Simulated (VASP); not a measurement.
# Al16NiN16 (a cell with a defect) in VASP: a series of runs

Aim: see how the results for Al16NiN16 (a cell with a defect) move with the level of theory and the settings. Levels: PBE, PBE0. Tasks: single point.

Program: VASP 6.6.1. These are calculated values, not measurements. Logs are shortened: lines on timing, memory, paths and dates and some standing lists are left out, and cuts for length are marked.

## 1. The cell of the first run

The cell holds a defect, 33 atoms: a = 6.260 Å, b = 6.260 Å, c = 10.035 Å, α = 90.00°, β = 90.00°, γ = 120.00°.

## 2. Single point, PBE, collinear spin, ferromagnetic start

Input file INCAR:

```
  PREC = Accurate
  ENCUT = 520
  EDIFF = 1E-6
  ISMEAR = -1
  SIGMA = 0.01
  LREAL = Auto
  LASPH = T
  NELM = 200
  ALGO = Normal
  ISIF = 2
  LWAVE = F
  LCHARG = F
  ISPIN = 2
  MAGMOM = 0 0 0 0 0 0 0 0 0 0 0 0 0 0 0 0 0.01 0.06 0 0 0 0.12 0 0 0.06 0.01 0 0 0.01 0.07 0 0 0.6
  LORBIT = 11
  NUPDOWN = 1.0
  LMAXMIX = 4
  GGA = PE
  NBANDS = 95
  NELECT = 137.0
  GGA_COMPAT = F
```

Input file KPOINTS:

```
regular mesh
0
Gamma
  1 1 1
```

Input file POSCAR:

```
Al16NiN16
1.0
    6.2595139100      0.0000000600      0.0000000000
   -3.1297570100      5.4208980300      0.0000000000
    0.0000000000      0.0000000000     10.0348065900
Al N Ni
16 16 1
Direct
    0.3671696875      0.1894353984      0.2627325177
    0.1673264230      0.3318123639      0.4994450023
    0.3306903762      0.1638807768      0.7477329964
    0.1668989123      0.3342997747      0.9941289760
    0.3317520079      0.6667183113      0.2544889109
    0.1685954705      0.8302052474      0.5017474881
    0.3337341556      0.6645642401      0.7460926061
    0.1664706076      0.8319352190      0.9915192596
    0.8158166454      0.1825118173      0.2536937785
    0.6696012937      0.3276019859      0.5114864899
    0.8355042667      0.1630713112      0.7499122113
    0.6651073931      0.3342042130      0.9852473898
    0.8097711724      0.6311981765      0.2642037967
    0.6662944748      0.8310241099      0.4997373846
    0.8345626085      0.6677496846      0.7473001032
    0.6642249265      0.8317959377      0.9939452156
    0.3425241461      0.1678972699      0.4486637545
    0.1669281319      0.3428099883      0.1943892971
    0.3305676742      0.1657170039      0.9392960308
    0.1659060258      0.3307844900      0.6903399620
    0.3336137593      0.6647273127      0.4439227563
    0.1724175903      0.8264505189      0.1899516431
    0.3329388497      0.6653626318      0.9393497439
    0.1670804209      0.8316946685      0.6918774107
    0.8317312395      0.1663724248      0.4412986897
    0.6645391199      0.3353176817      0.1804303834
    0.8332341919      0.1656837935      0.9421356471
    0.6678086848      0.3303031988      0.7004675115
    0.8302798525      0.6554723831      0.4499675165
    0.6550170728      0.8321794536      0.1940787780
    0.8330020814      0.6684528892      0.9387908890
    0.6674660828      0.8326701471      0.6905078775
    0.0037846490     -0.0069315084      0.1877491094
```

Potentials or basis: VASP PAW PBE potentials, release 64 (Al, N, Ni).

Launch:

```sh
$ cat potpaw_PBE.64/Al/POTCAR potpaw_PBE.64/N/POTCAR potpaw_PBE.64/Ni/POTCAR > POTCAR
$ mpirun -np 1 vasp_gam > vasp.out
```

OUTCAR:

```text
PREC = Accurate
   ENCUT = 520
   EDIFF = 1E-6
   ISMEAR = -1
   LREAL = Auto
   LASPH = T
   NELM = 200
   ISIF = 2
   ISPIN = 2
   LORBIT = 11
   NUPDOWN = 1.0
   GGA = PE
   NELECT = 137.0

 ion  position               nearest neighbor table
   1  0.367  0.189  0.263-  26 1.81  17 1.87  18 2.04  22 2.10  33 2.11  13 2.77   9 2.83  10 2.99
                             2 3.02   6 3.09   5 3.11   5 3.17  12 3.22   4 3.29   8 3.34
   2  0.167  0.332  0.499-  21 1.89  17 1.91  25 1.91  20 1.92   1 3.02   5 3.06   7 3.06   3 3.07
                            11 3.09  10 3.10   6 3.12   9 3.12  14 3.12  14 3.14   6 3.14  10 3.16
   3  0.331  0.164  0.748-  24 1.89  20 1.89  28 1.89  19 1.92  12 2.99  10 3.00   8 3.04   6 3.06
                             4 3.07   2 3.07  11 3.10  15 3.11   7 3.12   7 3.14  15 3.15  11 3.16
   4  0.167  0.334  0.994-  23 1.88  27 1.88  19 1.88  18 2.01  33 2.68  11 3.04   3 3.07   7 3.07
                            16 3.11   8 3.12  12 3.12  12 3.14   8 3.14  16 3.15   5 3.17   9 3.23
   5  0.332  0.667  0.254-  22 1.85  30 1.85  18 1.86  21 1.90   6 3.05   2 3.06  14 3.06   1 3.11
                            13 3.11   9 3.13   9 3.13  13 3.16   1 3.17   4 3.17  16 3.18   8 3.19
   6  0.169  0.830  0.502-  21 1.88  29 1.91  17 1.91  24 1.91   7 3.04   5 3.05  15 3.06   3 3.06
                            13 3.08   1 3.09  14 3.11   2 3.12  10 3.13  10 3.14   2 3.14  14 3.15
   7  0.334  0.665  0.746-  24 1.89  32 1.89  20 1.89  23 1.94   6 3.04   8 3.06  14 3.06   2 3.06
                            16 3.07   4 3.07   3 3.12  15 3.13  11 3.13  11 3.13  15 3.13   3 3.14
   8  0.166  0.832  0.992-  23 1.88  31 1.88  19 1.88  22 1.99  33 2.64   3 3.04  15 3.04   7 3.06
                            16 3.12   4 3.12  12 3.13  12 3.13   4 3.14  16 3.14   5 3.19   1 3.34
   9  0.816  0.183  0.254-  26 1.80  25 1.89  30 1.99  18 2.00  33 2.15  13 2.83   1 2.83  10 3.03
[... 19 lines left out ...]
  21  0.334  0.665  0.444-   6 1.88  14 1.89   2 1.89   5 1.90
  22  0.172  0.826  0.190-  33 1.82   5 1.85   8 1.99   1 2.10  13 2.10
  23  0.333  0.665  0.939-   4 1.88  16 1.88   8 1.88   7 1.94
  24  0.167  0.832  0.692-   3 1.89  15 1.89   7 1.89   6 1.91
  25  0.832  0.166  0.441-  10 1.89   9 1.89  14 1.91   2 1.91
  26  0.665  0.335  0.180-   9 1.80  13 1.81   1 1.81  12 1.96
  27  0.833  0.166  0.942-  12 1.88   4 1.88  16 1.88  11 1.93
  28  0.668  0.330  0.700-  11 1.88   3 1.89  15 1.89  10 1.90
  29  0.830  0.655  0.450-  13 1.87  10 1.88   6 1.91  14 1.91
  30  0.655  0.832  0.194-   5 1.85  33 1.89   9 1.99  16 2.01  13 2.06
  31  0.833  0.668  0.939-  12 1.87  16 1.88   8 1.88  15 1.92
  32  0.667  0.833  0.691-  11 1.89  15 1.89   7 1.89  14 1.91
  33  0.004  0.993  0.188-  22 1.82  30 1.89  18 1.90  13 2.11   1 2.11   9 2.15   8 2.64  16 2.68
                             4 2.68

  LATTYP: Found a hexagonal cell.
 ALAT       =     6.2595139100
 C/A-ratio  =     1.6031287308

  Lattice vectors:

[... 229 lines left out ...]

 E-fermi :   7.6057     XC(G=0): -10.9610

 val. band max:        7.3923387309   @ k =   0.0000   0.0000   0.0000
 cond. band min:       7.8195050840   @ k =   0.0000   0.0000   0.0000
 fundamental gap:      0.4271663532
 Fermi energy:         7.4864652307

 spin component 1

 k-point     1 :       0.0000    0.0000    0.0000
  band No.  band energies     occupation
      1      -8.9199      1.00000
      2      -7.9724      1.00000
      3      -7.6811      1.00000
      4      -7.3102      1.00000
      5      -7.1237      1.00000
      6      -7.0998      1.00000
[... 72 lines left out ...]
     79      12.2667      0.00000
     80      12.3160      0.00000
 Fermi energy:         7.6057136228

 spin component 2

 k-point     1 :       0.0000    0.0000    0.0000
  band No.  band energies     occupation
      1      -8.8491      1.00000
      2      -7.9371      1.00000
      3      -7.6799      1.00000
      4      -7.2384      1.00000
      5      -6.9724      1.00000
      6      -6.9497      1.00000
[... 72 lines left out ...]
     79      12.2789      0.00000
     80      12.3503      0.00000
 [bands above 80 left out]

------------------------ aborting loop because EDIFF is reached ----------------------------------------

  FORCE on cell =-STRESS in cart. coord.  units (eV):
  Direction    XX          YY          ZZ          XY          YZ          ZX
  --------------------------------------------------------------------------------------
  -------------------------------------------------------------------------------------
  Total       17.6267349     17.1247027    -16.4690718     -0.3466497      0.1384189     -0.2348518
  in kB       82.9395355     80.5773105    -77.4923531     -1.6311000      0.6513061     -1.1050542
  external PRESSURE =      28.6748310 kB  Pullay stress =       0.0000000 kB

 VOLUME and BASIS-vectors are now :
 -----------------------------------------------------------------------------
  energy-cutoff  :      520.00
  volume of cell :      340.50
      direct lattice vectors                 reciprocal lattice vectors
     6.259513910  0.000000060  0.000000000     0.159756813  0.092235641  0.000000000
    -3.129757010  5.420898030  0.000000000    -0.000000002  0.184471279  0.000000000
     0.000000000  0.000000000 10.034806590     0.000000000  0.000000000  0.099653141

 POSITION                                       TOTAL-FORCE (eV/Angst)
 -----------------------------------------------------------------------------------
      1.70542      1.02691      2.63647        -0.188664      0.085477      0.299389
      0.00889      1.79872      5.01183        -0.065570     -0.020006      0.076609
      1.55705      0.88838      7.50336         0.021745      0.033337      0.007448
     -0.00157      1.81221      9.97589        -0.029929      0.003311     -0.082561
     -0.01006      3.61421      2.55375        -0.034143      0.027305      0.006091
     -1.54302      4.50046      5.03494        -0.042519      0.018749      0.031359
[... 25 lines left out ...]
      1.57196      4.51382      6.92911        -0.003138     -0.010404      0.044509
     -3.08437      5.38332      1.88403         0.296629     -0.128052     -2.363809
 -----------------------------------------------------------------------------------
    total drift:                                0.001623     -0.001950      0.019356

  FREE ENERGIE OF THE ION-ELECTRON SYSTEM (eV)
  ---------------------------------------------------
  free  energy   TOTEN  =      -236.8078862299 eV

  energy  without entropy=     -236.8078862297  energy(sigma->0) =     -236.80788623

 total charge

# of ion       s       p       d       tot
------------------------------------------
    1        0.364   0.460   0.000   0.824
    2        0.335   0.432   0.000   0.767
    3        0.338   0.442   0.000   0.779
    4        0.332   0.434   0.000   0.767
    5        0.340   0.444   0.000   0.784
    6        0.336   0.435   0.000   0.771
[... 25 lines left out ...]
   32        1.194   2.682   0.000   3.876
   33        0.556   0.813   8.701  10.070
--------------------------------------------------
tot         25.163  50.639   8.701  84.503

 magnetization (x)

# of ion       s       p       d       tot
------------------------------------------
    1        0.001   0.003   0.000   0.004
    2        0.000   0.000   0.000   0.000
    3       -0.000   0.000   0.000   0.000
    4       -0.000  -0.000   0.000  -0.001
    5       -0.001  -0.001   0.000  -0.002
    6       -0.000   0.000   0.000  -0.000
[... 25 lines left out ...]
   32       -0.000   0.000   0.000   0.000
   33       -0.002   0.036   0.471   0.505
--------------------------------------------------
tot          0.005   0.354   0.471   0.830
```

stdout:

```text
POSCAR found type information on POSCAR AlN Ni
 POSCAR found :  3 types and      33 ions
 scaLAPACK will be used
 LDA part: xc-table for (Slater+PW92), standard interpolation
 POSCAR, INCAR and KPOINTS ok, starting setup
 FFT: planning ... GRIDC
 FFT: planning ... GRID_SOFT
 FFT: planning ... GRID
 WAVECAR not read
 entering main loop
 the old and the new charge density differ
 old charge density:   138.00000 new  137.00000
    0.404E+01
```

It took 5.6 min on 1 thread of Intel Xeon 8259CL, shared host; peak memory 0.56 GiB.

Results:

```yaml
Free_energy: -236.8079 eV
Largest_force: 2.386 eV/Å
Net_moment: 1.00 μB per cell
Site_moments: Al +0.00, -0.00 (each value once); N -0.00, +0.08, +0.00, +0.12, +0.02 (each value once); Ni +0.51 μB
Valence_electrons_inside_the_program's_atomic_spheres: Al 0.82, 0.77, 0.78, 0.81, 0.80 (each value once); N 3.88, 3.81, 3.87, 3.93 (each value once); Ni 10.07
```

Forces in eV/Å, atoms in the order of the input:
```
Al  -0.189  0.085  0.299
Al  -0.066 -0.020  0.077
Al   0.022  0.033  0.007
Al  -0.030  0.003 -0.083
Al  -0.034  0.027  0.006
Al  -0.043  0.019  0.031
Al   0.008 -0.004  0.021
Al   0.040 -0.019 -0.079
Al   0.258 -0.147  0.534
Al  -0.033  0.037  0.084
Al  -0.041  0.024 -0.023
Al   0.028 -0.020  0.184
Al  -0.192  0.130  0.245
Al  -0.014  0.067  0.075
Al  -0.017 -0.027  0.016
Al  -0.024  0.020 -0.082
N   -0.096  0.000  0.112
N   -0.059 -0.016  0.086
N    0.036  0.018  0.001
N    0.005  0.010  0.048
N   -0.013  0.007 -0.006
N    0.189 -0.135 -0.041
N    0.015 -0.008  0.005
N   -0.008  0.003  0.035
N   -0.080  0.049  0.323
N    0.151 -0.109  0.302
N   -0.034  0.017 -0.064
N   -0.034  0.021  0.016
N   -0.050  0.098  0.076
N    0.005  0.021  0.099
N    0.005 -0.047  0.013
N   -0.003 -0.010  0.045
Ni   0.297 -0.128 -2.364
```

Caveat: the k points lie up to 1.16 Å⁻¹ apart, too coarse for converged energies, forces and pressures; the cell carries a net charge on a neutralising background, which shifts energy and pressure; the cell is charged against a uniform background, so pressure and absolute levels hang on convention; the total moment is fixed, so each spin has its own Fermi level and the state may be an excited one.

## 3. Single point, PBE0

Input file POSCAR:

```
Al16NiN16
1.0
    6.2595139100      0.0000000600      0.0000000000
   -3.1297570100      5.4208980300      0.0000000000
    0.0000000000      0.0000000000     10.0348065900
Al N Ni
16 16 1
Direct
    0.3350332000      0.1676668000      0.2411502400
    0.1751648200      0.3514592600      0.5052236900
    0.3340810600      0.1671770300      0.7467186100
    0.1659153000      0.3329746000      0.9941182100
    0.3327037100      0.6665143600      0.2416705200
    0.1751459200      0.8240155600      0.5052075100
    0.3327082300      0.6664925700      0.7529488400
    0.1659062500      0.8332410100      0.9941185100
    0.8315154200      0.1676895800      0.2411623400
    0.6659625000      0.3331375100      0.4981796600
    0.8320043900      0.1671907600      0.7466856700
    0.6660185300      0.3331540900      0.9931657600
    0.8315137800      0.6641357700      0.2411629900
    0.6477227700      0.8240138600      0.5052526200
    0.8319957600      0.6650819900      0.7466883000
    0.6662319400      0.8332687400      0.9940936500
    0.3469751200      0.1736466500      0.4435394000
    0.1674255800      0.3359926200      0.1842346200
    0.3325477200      0.1664231900      0.9385069500
    0.1677209300      0.3364984500      0.6947556400
    0.3326933900      0.6665083600      0.4362461200
    0.1674190800      0.8317430500      0.1842318300
    0.3326893800      0.6665021200      0.9411996900
    0.1677061800      0.8314873800      0.6947471000
    0.8255236900      0.1736567200      0.4436537000
    0.6660273800      0.3331639400      0.1851792300
    0.8327552900      0.1664482500      0.9384734800
    0.6660038600      0.3331332200      0.6918097300
    0.8255033100      0.6521743400      0.4436295100
    0.6632243800      0.8317741900      0.1842133900
    0.8327402400      0.6665929400      0.9384780200
    0.6626979300      0.8314838800      0.6947712400
   -0.0007133900     -0.0001852200      0.4000407300
```

Input file INCAR.step1:

```
PREC = Accurate
ENCUT = 520
EDIFF = 1E-5
ISMEAR = -1
SIGMA = 0.01
LREAL = Auto
LASPH = True
NELM = 120
ALGO = Normal
ISIF = 2
LWAVE = True
NBANDS = 91
GGA = PE
GGA_COMPAT = False
```

Input file INCAR.step2:

```
PREC = Accurate
ENCUT = 520
EDIFF = 1E-6
ISMEAR = -1
SIGMA = 0.01
LREAL = Auto
LASPH = True
NELM = 120
ALGO = Normal
ISIF = 2
LWAVE = False
LCHARG = True
GGA = PE
LHFCALC = True
AEXX = 0.25
PRECFOCK = Fast
LELF = True
LVHAR = True
NBANDS = 91
ISTART = 1
GGA_COMPAT = False
```

KPOINTS is that of step 2.

Potentials or basis: VASP PAW PBE potentials, release 64 (Al, N, Ni).

Launch:

```sh
$ cat potpaw_PBE.64/Al/POTCAR potpaw_PBE.64/N/POTCAR potpaw_PBE.64/Ni/POTCAR > POTCAR
$ cp INCAR.step1 INCAR
$ mpirun -np 1 vasp_gam > vasp.out
$ cp INCAR.step2 INCAR
$ mpirun -np 1 vasp_gam > vasp.out
```

Wall time 6.5 min (1 thread of Intel Xeon 8259CL, shared host); peak memory 0.49 GiB.

Results (log left out):

```yaml
Free_energy: -288.9324 eV
Pressure: 1.3 GPa
Largest_force: 0.261 eV/Å
Band_gap_on_the_k_mesh: 4.36 eV
```

Forces in eV/Å, atoms in the order of the input:
```
Al   0.023  0.014  0.038
Al   0.001 -0.227 -0.130
Al   0.016  0.009  0.040
Al   0.000  0.002  0.034
Al   0.001  0.000 -0.021
Al  -0.196  0.114 -0.128
Al  -0.003 -0.001  0.066
Al   0.001  0.000  0.034
Al  -0.023  0.012  0.037
Al   0.003  0.000 -0.069
Al  -0.015  0.008  0.042
Al   0.000  0.000  0.020
Al  -0.002 -0.025  0.037
Al   0.195  0.113 -0.132
Al  -0.001 -0.018  0.042
Al  -0.002 -0.001  0.035
N    0.014  0.008  0.002
N    0.000 -0.043  0.044
N    0.000 -0.001 -0.028
N    0.000  0.030 -0.069
N    0.000  0.000  0.128
N   -0.037  0.022  0.044
N    0.000  0.000 -0.054
N    0.026 -0.015 -0.069
N   -0.014  0.008  0.000
N    0.000  0.000 -0.025
N    0.001 -0.001 -0.027
N    0.000  0.001  0.003
N    0.001 -0.016  0.000
N    0.038  0.021  0.045
N    0.000  0.002 -0.027
N   -0.026 -0.015 -0.069
Ni   0.000 -0.001  0.156
```

Stress tensor (GPa, compression positive):
```
 6.37  0.00  0.00
 0.00  6.37  0.00
 0.00  0.00 -8.91
```

Levels at points of the mesh, in eV from the valence-band top:
| k point | band 66 | band 67 | band 68 | band 69 | band 70 | band 71 | band 72 | band 73 |
| --- | --- | --- | --- | --- | --- | --- | --- | --- |
| (0.00, 0.00, 0.00) | -1.10 | -1.07 | 0.00 | 0.00 | 4.36 | 4.88 | 5.58 | 5.58 |

Caveat: the k points lie up to 1.16 Å⁻¹ apart; the PAW data sets were made with another functional, which shifts forces and pressure a little.
